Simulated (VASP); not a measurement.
# BN (P6_3/mmc) in VASP: a series of runs

Runs on BN. Level: PBE. Tasks: relaxation of cell and atoms.

Program: VASP 6.6.1. These are calculated values, not measurements. Logs are shortened: lines on timing, memory, paths and dates and some standing lists are left out, and cuts for length are marked.

### Step 1. The cell of the first run

Symmetry: P6_3/mmc, No. 194, hexagonal system. The conventional cell has a = 2.498 Å, b = 2.498 Å, c = 6.636 Å, α = 90.00°, β = 90.00°, γ = 120.00°. B (site symmetry -6m2) has 3 N at 1.44 Å within 1.9 Å. N (site symmetry -6m2) has 3 B at 1.44 Å within 1.9 Å.

### Step 2. Relaxation of cell and atoms, PBE

INCAR

```
PREC = Accurate
ENCUT = 600
EDIFF = 1E-7
ISMEAR = 0
SIGMA = 0.01
LREAL = False
LASPH = True
NELM = 120
ALGO = Normal
ISIF = 3
LWAVE = False
LCHARG = False
GGA = PE
IBRION = 2
NSW = 60
EDIFFG = -0.01
GGA_COMPAT = False
NELMIN = 4
```

KPOINTS

```
Automatic mesh
0
Gamma
  12 12 4
```

POSCAR

```
BN
1.0
    2.4982400000      0.0000000000      0.0000000000
   -1.2491200000      2.1635393000      0.0000000000
    0.0000000000      0.0000000000      6.6357000000
B N
2 2
Direct
    0.3333333349      0.6666666697      0.2500000000
    0.6666666674      0.3333333349      0.7500000000
    0.3333333349      0.6666666697      0.7500000000
    0.6666666674      0.3333333349      0.2500000000
```

Potentials or basis: VASP PAW PBE potentials, release 64 (B, N).

Command:

```bash
$ cat potpaw_PBE.64/B/POTCAR potpaw_PBE.64/N/POTCAR > POTCAR
$ mpirun -np 1 vasp_std > vasp.out
```

OUTCAR:

```text
PREC = Accurate
   ENCUT = 600
   EDIFF = 1E-7
   ISMEAR = 0
   LREAL = False
   LASPH = True
   NELM = 120
   ISIF = 3
   GGA = PE
   IBRION = 2
   NSW = 60
   EDIFFG = -0.01
   NELMIN = 4

 ion  position               nearest neighbor table
   1  0.333  0.667  0.250-   4 1.44   4 1.44   4 1.44
   2  0.667  0.333  0.750-   3 1.44   3 1.44   3 1.44
   3  0.333  0.667  0.750-   2 1.44   2 1.44   2 1.44
   4  0.667  0.333  0.250-   1 1.44   1 1.44   1 1.44

  LATTYP: Found a hexagonal cell.
 ALAT       =     2.4982400000
 C/A-ratio  =     2.6561499296

  Lattice vectors:

 A1 = (   2.4982400000,   0.0000000000,   0.0000000000)
 A2 = (  -1.2491200000,   2.1635393000,   0.0000000000)
 A3 = (   0.0000000000,   0.0000000000,   6.6357000000)

Analysis of symmetry for initial positions (statically):
=====================================================================
 Subroutine PRICEL returns:
 Original cell was already a primitive cell.

 Routine SETGRP: Setting up the symmetry group for a
 hexagonal supercell.

 Subroutine GETGRP returns: Found 24 space group operations
 (whereof 12 operations were pure point group operations)
 out of a pool of 24 trial point group operations.

The static configuration has the point symmetry D_3d.
 The point group associated with its full space group is D_6h.

Analysis of symmetry for dynamics (positions and initial velocities):
=====================================================================
 Subroutine PRICEL returns:
 Original cell was already a primitive cell.

 Routine SETGRP: Setting up the symmetry group for a
 hexagonal supercell.

 Subroutine GETGRP returns: Found 24 space group operations
 (whereof 12 operations were pure point group operations)
 out of a pool of 24 trial point group operations.

The dynamic configuration has the point symmetry D_3d.
 The point group associated with its full space group is D_6h.

 Subroutine INISYM returns: Found 24 space group operations
 (whereof 12 operations are pure point group operations),
 and found     1 'primitive' translations

----------------------------------------------------------------------------------------

                                     Primitive cell

  volume of cell :      35.8662

  direct lattice vectors                    reciprocal lattice vectors
     2.498240000  0.000000000  0.000000000     0.400281798  0.231102805  0.000000000
    -1.249120000  2.163539300  0.000000000     0.000000000  0.462205609  0.000000000
     0.000000000  0.000000000  6.635700000     0.000000000  0.000000000  0.150700002

  length of vectors
     2.498240000  2.498239996  6.635700000     0.462205608  0.462205609  0.150700002

  position of ions in fractional coordinates (direct lattice)
     0.333333335  0.666666670  0.250000000
     0.666666667  0.333333335  0.750000000
     0.333333335  0.666666670  0.750000000
     0.666666667  0.333333335  0.250000000

  ion indices of the primitive-cell ions
   primitive index   ion index
                 1           1
                 2           2
                 3           3
                 4           4

----------------------------------------------------------------------------------------

 KPOINTS: Automatic mesh

Automatic generation of k-mesh.
 Grid dimensions read from file:
 generate k-points for:   12   12    4

 Generating k-lattice:

  Cartesian coordinates                     Fractional coordinates (reciprocal lattice)
     0.033356817  0.019258567  0.000000000     0.083333333 -0.000000000  0.000000000
     0.000000000  0.038517134  0.000000000     0.000000000  0.083333333  0.000000000
     0.000000000  0.000000000  0.037675000     0.000000000  0.000000000  0.250000000

  Length of vectors
     0.038517134  0.038517134  0.037675000

  Shift w.r.t. Gamma in fractional coordinates (k-lattice)
     0.000000000  0.000000000  0.000000000

 Subroutine IBZKPT returns following result:
 ===========================================

 Found     57 irreducible k-points:

 Following reciprocal coordinates:
            Coordinates               Weight
  0.000000  0.000000  0.000000      1.000000
  0.083333 -0.000000  0.000000      6.000000
  0.166667 -0.000000  0.000000      6.000000
  0.250000 -0.000000  0.000000      6.000000
  0.333333  0.000000  0.000000      6.000000
  0.416667 -0.000000  0.000000      6.000000
[... 16 lines left out ...]
  0.250000 -0.000000  0.250000     12.000000
  0.333333  0.000000  0.250000     12.000000
 [... further k-points ...]
   k-points           NKPTS =     57   k-points in BZ     NKDIM =     57   number of bands    NBANDS=     12
   number of dos      NEDOS =    301   number of ions     NIONS =      4
   total plane-waves  NPLWV =  21600
   dimension x,y,z NGX =    20 NGY =   20 NGZ =   54
   dimension x,y,z NGXF=    40 NGYF=   40 NGZF=  108
   ions per type =               2   2
   NGX,Y,Z   is equivalent  to a cutoff of  13.31, 13.31, 13.53 a.u.
   NGXF,Y,Z  is equivalent  to a cutoff of  26.62, 26.62, 27.06 a.u.
 SYSTEM =  unknown system
   PREC   = accura    normal or accurate (medium, high low for compatibility)
   ISTART =      0    job   : 0-new  1-cont  2-samecut
   ICHARG =      2    charge: 1-file 2-atom 10-const
   ISPIN  =      1    spin polarized calculation?
   LNONCOLLINEAR =      F non collinear calculations
   LSORBIT =      F    spin-orbit coupling
   LASPH  =      T    aspherical Exc in radial PAW
   ENCUT  =  600.0 eV  44.10 Ry    6.64 a.u.   4.99  4.99 13.25*2*pi/ulx,y,z
   NELM   =    120;   NELMIN=  4; NELMDL= -5     # of ELM steps
   EDIFF  = 0.1E-06   stopping-criterion for ELM
   LREAL  =      F    real-space projection
   EDIFFG = -.1E-01   stopping-criterion for IOM
   NSW    =     60    number of steps for IOM
   IBRION =      2    ionic relax: 0-MD 1-quasi-New 2-CG
   NFREE  =      1    steps in history (QN), initial steepest desc. (CG)
   ISIF   =      3    stress and relaxation
   ISYM   =      2    0-nonsym 1-usesym 2-fastsym
   POTIM  = 0.5000    time-step for ionic-motion
   TEBEG  =    0.0;   TEEND  =   0.0 temperature during run
   PSTRESS=    0.0 pullay stress
   NELECT =      16.0000    total number of electrons
   NUPDOWN=      -1.0000    fix difference up-down
   EMIN   =  10.00;   EMAX   =-10.00  energy-range for DOS
   EFERMI =   0.00;   METHOD = LEGACY
   ISMEAR =     0;   SIGMA  =   0.01  broadening in eV -4-tet -1-fermi 0-gaus
   EFERMI_NEDOS =   21; number of points for ismear=-14 and -15
   IALGO  =     38    algorithm
   IMIX   =      4    mixing-type and parameters
     AMIX     =   0.40;   BMIX     =  1.00
     AMIX_MAG =   1.60;   BMIX_MAG =  1.00
  volume/ion in A,a.u.               =       8.97        60.51
  Fermi-wavevector in a.u.,A,eV,Ry     =   1.250891  2.363842 21.289433  1.564729
  Thomas-Fermi vector in A             =   2.384864
   LORBIT       =      0    0 simple, 1 ext, 2 COOP (PROOUT), +10 PAW based schemes
   GGA     = PE    functional components
   LHFCALC =     F    Hartree Fock is set to
   AEXX    =    0.0000 exact exchange contribution
   IVDW    =     0    specifies the selected vdW correction
   LEPSILON=     F    determine dielectric tensor
   LRPA    =     F    only Hartree local field effects (RPA)
 conjugate gradient relaxation of ions
 non-spin polarized calculation
 Gauss-broadening in eV      SIGMA  =   0.01
  energy-cutoff  :      600.00
  volume of cell :       35.87
 maximum number of plane-waves:      1224
 NGX is ok and might be reduce to    20

--------------------------------------- Ionic step        1  -------------------------------------------

 number of electron      15.9999998 magnetization

 Free energy of the ion-electron system (eV)
  ---------------------------------------------------
  ext. energy  EPLUGINS =         0.00000000
  ---------------------------------------------------
  free energy    TOTEN  =       -35.15342228 eV

  energy without entropy =      -35.15342228  energy(sigma->0) =      -35.15342228

------------------------ aborting loop because EDIFF is reached ----------------------------------------

  FORCE on cell =-STRESS in cart. coord.  units (eV):
  Direction    XX          YY          ZZ          XY          YZ          ZX
  --------------------------------------------------------------------------------------
  -------------------------------------------------------------------------------------
  Total        1.3644812      1.3644812      0.6124055      0.0000000     -0.0000000      0.0000000
  in kB       60.9526303     60.9526301     27.3567186      0.0000000     -0.0000000      0.0000000
  external PRESSURE =      49.7539930 kB  Pullay stress =       0.0000000 kB
[... 822 lines left out ...]
 k-point    24 :       0.3333    0.0000    0.2500
  band No.  band energies     occupation
      1     -14.0146      2.00000
      2     -13.9295      2.00000
      3      -5.1587      2.00000
      4      -5.1298      2.00000
      5      -1.8705      2.00000
      6      -1.8480      2.00000
      7      -1.2823      2.00000
      8      -0.4337      2.00000
      9       8.5636      0.00000
     10       8.9231      0.00000
     11      10.3248      0.00000
     12      11.7812      0.00000

 [... further k-points ...]

[... ionic steps 4 to 7 ...]

--------------------------------------- Ionic step        8  -------------------------------------------

 number of electron      16.0000000 magnetization

------------------------ aborting loop because EDIFF is reached ----------------------------------------

  FORCE on cell =-STRESS in cart. coord.  units (eV):
  Direction    XX          YY          ZZ          XY          YZ          ZX
  --------------------------------------------------------------------------------------
  -------------------------------------------------------------------------------------
  Total        0.0425219      0.0425219      0.0021225     -0.0000000     -0.0000000      0.0000000
  in kB        1.6326276      1.6326276      0.0814922     -0.0000000     -0.0000000      0.0000000
  external PRESSURE =       1.1155825 kB  Pullay stress =       0.0000000 kB
[... 61 lines left out ...]
  energy  without entropy=      -35.1987146562  energy(sigma->0) =      -35.19871466

--------------------------------------- Ionic step       10  -------------------------------------------

 number of electron      16.0000000 magnetization

 Free energy of the ion-electron system (eV)
  ---------------------------------------------------
  ext. energy  EPLUGINS =         0.00000000
  ---------------------------------------------------
  free energy    TOTEN  =       -35.19977473 eV

  energy without entropy =      -35.19977473  energy(sigma->0) =      -35.19977473

 E-fermi :   1.2977     XC(G=0):  -9.1339

 val. band max:        1.1909399123   @ k =   0.3333   0.3333   0.5000
 cond. band min:       5.6579430208   @ k =   0.5000  -0.0000   0.0000
 fundamental gap:      4.4670031086
 Fermi energy:         1.2977443740

 k-point     1 :       0.0000    0.0000    0.0000
  band No.  band energies     occupation
      1     -16.4617      2.00000
      2     -16.3689      2.00000
      3      -4.4911      2.00000
      4      -3.4685      2.00000
      5      -0.1572      2.00000
      6      -0.1572      2.00000
      7      -0.1491      2.00000
      8      -0.1491      2.00000
      9       5.8156      0.00000
     10       9.8684      0.00000
     11      12.2201      0.00000
     12      12.6883      0.00000
[... 376 lines left out ...]
  FREE ENERGIE OF THE ION-ELECTRON SYSTEM (eV)
  ---------------------------------------------------
  free  energy   TOTEN  =       -35.1997747276 eV

  energy  without entropy=      -35.1997747276  energy(sigma->0) =      -35.19977473

 reached required accuracy - stopping structural energy minimisation
```

Wall time 2.5 min (1 thread of Intel Xeon 8481C, shared host); peak memory 0.17 GiB.

Results:

- Free energy: -35.1998 eV
- Relaxed volume: 10.44 Å³/atom
- Relaxed cell: a = 2.512 Å, b = 2.512 Å, c = 7.638 Å, α = 90.00°, β = 90.00°, γ = 120.00°
- Space group after relaxing (to 0.1 Å): P6_3/mmc (No. 194)
- Energy gained by relaxing: 11.6 meV/atom
- Ionic steps: 10
- Pressure after relaxing: 0.0 GPa
- Band gap on the k mesh: 4.47 eV (least direct gap 4.65 eV)

Step by step:
```csv
step,energy change (eV),largest force (eV/Å),pressure (GPa),volume (Å³)
1,0.0000,0.0000,4.98,35.87
2,0.0153,0.0000,-6.39,37.33
3,-0.0092,0.0000,0.44,36.41
4,-0.0131,0.0000,0.40,36.66
5,-0.0231,0.0000,0.30,37.41
6,-0.0367,0.0000,0.20,38.90
7,-0.0463,0.0000,0.10,41.89
8,-0.0463,0.0000,0.11,41.73
9,-0.0453,0.0000,-1.28,41.98
10,-0.0464,0.0000,0.00,41.75
```

Final structure:
```
B N
1.0
     2.51226    0.00000    0.00000
    -1.25613    2.17568    0.00000
     0.00000    0.00000    7.63799
B N
2 2
Direct
  0.33333 0.66667 0.25000
  0.66667 0.33333 0.75000
  0.33333 0.66667 0.75000
  0.66667 0.33333 0.25000
```

Levels at points of the mesh, in eV from the valence-band top:
```tsv
k point	band 5	band 6	band 7	band 8	band 9	band 10	band 11	band 12
(0.00, 0.00, 0.00)	-1.35	-1.35	-1.34	-1.34	4.62	8.68	11.03	11.50
(0.50, 0.00, 0.00)	-4.12	-4.11	-1.12	-0.68	4.47	5.17	9.40	9.88
(0.00, 0.00, 0.50)	-1.34	-1.34	-1.34	-1.34	6.27	6.27	11.52	11.52
(0.50, 0.00, 0.50)	-4.11	-4.11	-0.90	-0.90	4.75	4.75	9.73	9.73
```

Caveat: the volume moved by over 15 % at a fixed basis, so the end points are rough; this functional lacks dispersion, which binds layers or chains, so the pressure and a relaxed spacing across them are unreliable.

### Step 3. Relaxation of cell and atoms, PBE, target pressure 30 GPa, at which the enthalpy is minimised

INCAR

```
ALGO     = Normal         # electronic algorithm
EDIFF    = 1E-7           # SCF threshold, eV
EDIFFG   = -0.01          # ionic threshold
ENCUT    = 600            # plane-wave cutoff, eV
GGA      = PE             # functional
GGA_COMPAT= False        
IBRION   = 2              # ionic algorithm
ISIF     = 3              # what is computed and relaxed
ISMEAR   = 0              # smearing method
LASPH    = True           # aspherical terms in the spheres
LCHARG   = False          # write CHGCAR
LREAL    = False          # projectors in reciprocal space
LWAVE    = False          # write WAVECAR
NELM     = 120            # most SCF steps
NELMIN   = 4            
NSW      = 60             # ionic steps
PREC     = Accurate       # precision mode
PSTRESS  = 300.0        
SIGMA    = 0.01           # smearing width, eV
```

KPOINTS

```
k-points
0
Gamma
  12 12 4
```

POSCAR is that of step 2.

Potentials or basis: VASP PAW PBE potentials, release 64 (B, N).

Command:

```bash
$ cat potpaw_PBE.64/B/POTCAR potpaw_PBE.64/N/POTCAR > POTCAR
$ mpirun -np 1 vasp_std > vasp.out
```

It took 2.7 min on 1 thread of Intel Xeon 8481C, shared host; peak memory 0.17 GiB.

Results (log left out):

```yaml
Free_energy: -34.4870 eV
Relaxed_volume: 6.80 Å³/atom
Relaxed_cell: a = 2.467 Å, b = 2.467 Å, c = 5.160 Å, α = 90.00°, β = 90.00°, γ = 120.00°
Space_group_after_relaxing_to_0.1_Å: P6_3/mmc (No. 194)
Energy_change_on_relaxing_the_run_minimises_the_enthalpy: +166.6 meV/atom
Ionic_steps: 10
Pressure_after_relaxing: 29.9 GPa
Band_gap_on_the_k_mesh: 3.87 eV (least direct gap 4.37 eV)
```

Stress tensor (GPa, compression positive):
```
30.00  0.00  0.00
 0.00 30.00  0.00
 0.00  0.00 29.77
```

The path:
```tsv
step	energy change (eV)	largest force (eV/Å)	pressure (GPa)	volume (Å³)
1	0.0000	0.0000	4.98	35.87
2	1.4750	0.0000	78.15	29.08
3	0.3130	0.0000	30.47	32.79
4	0.3535	0.0000	30.18	30.33
5	0.5250	0.0000	31.96	28.20
6	1.6378	0.0000	49.72	23.83
7	0.6822	0.0000	34.04	27.14
8	0.7241	0.0000	34.63	26.91
9	0.5559	0.0000	18.43	27.95
10	0.6665	0.0000	29.93	27.19
```

Final structure:
```
B N
1.0
     2.46665    0.00000    0.00000
    -1.23332    2.13618    0.00000
     0.00000    0.00000    5.16020
B N
2 2
Direct
  0.33333 0.66667 0.25000
  0.66667 0.33333 0.75000
  0.33333 0.66667 0.75000
  0.66667 0.33333 0.25000
```

Levels at points of the mesh, in eV from the valence-band top:
| k point | band 6 | band 7 | band 8 | band 9 | band 10 | band 11 |
| --- | --- | --- | --- | --- | --- | --- |
| (0.00, 0.00, 0.00) | -1.80 | -1.48 | -1.48 | 7.69 | 11.18 | 11.18 |
| (0.50, 0.00, 0.00) | -4.33 | -3.22 | -0.46 | 4.21 | 7.34 | 9.41 |
| (0.00, 0.00, 0.50) | -1.64 | -1.64 | -1.64 | 11.16 | 11.16 | 11.51 |
| (0.50, 0.00, 0.50) | -4.59 | -1.35 | -1.35 | 4.48 | 4.48 | 10.12 |

Caveat: the cell is relaxed towards a set pressure, so the run minimises the enthalpy, not the energy; the volume moved by over 15 % at a fixed basis, so the end points are rough. A k mesh can miss the band edges.
